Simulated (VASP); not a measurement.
The system is Cs2SrSb2.

```
Cs Sr Sb
1.0
     0.00000    5.18451    0.00000
     5.18451    0.00000    0.00000
     2.59225    2.59225   -6.26305
Cs Sr Sb
2 1 2
Direct
  0.75000 0.25000 0.50000
  0.25000 0.75000 0.50000
  0.00000 0.00000 0.00000
  0.37500 0.37500 0.25000
  0.62500 0.62500 0.75000
```

Base run:

* Program: VASP 6.6.1
* Functional: PBE
* Dispersion: D4
* Potentials or basis: VASP PAW PBE potentials, release 64 (Cs_sv, Sr_sv, Sb)
* Cutoff: 500 eV
* k mesh: 4 × 4 × 4
* Occupations: fermi-dirac, width 0.1 eV
* Spin: no spin polarisation

Its results: band gap on the k mesh zero (bands 19 and 20 overlap by 0.66 eV); pressure 13.2 GPa; largest force 4.443 eV/Å.

Task: The run is repeated on the same cell with these changes: dispersion from D4 to none. What comes out?

Result: Band gap on the k mesh zero (bands 19 and 20 overlap by 0.66 eV); pressure 14.5 GPa; largest force 4.478 eV/Å.

Dispersion adds attraction, which lowers the pressure at fixed volume and, as a term added to the energy, leaves the levels alone.

Caveats: the cell stands under pressure; spin-orbit coupling is left out, which moves the levels of the heavy elements; forces of over 1 eV/Å act on the atoms, so gaps and moduli don't describe the material at rest.

Wall times with 5 atoms in the input: PBE+D4 single point, 61 s on one MPI rank of Intel Xeon 8481C; PBE single point, 2 min on one MPI rank of Intel Xeon (Emerald Rapids). Launch command: `mpirun -np 1 vasp_std > vasp.out`. Each time covers all that its run computed. The hosts were shared, so the times are rough.
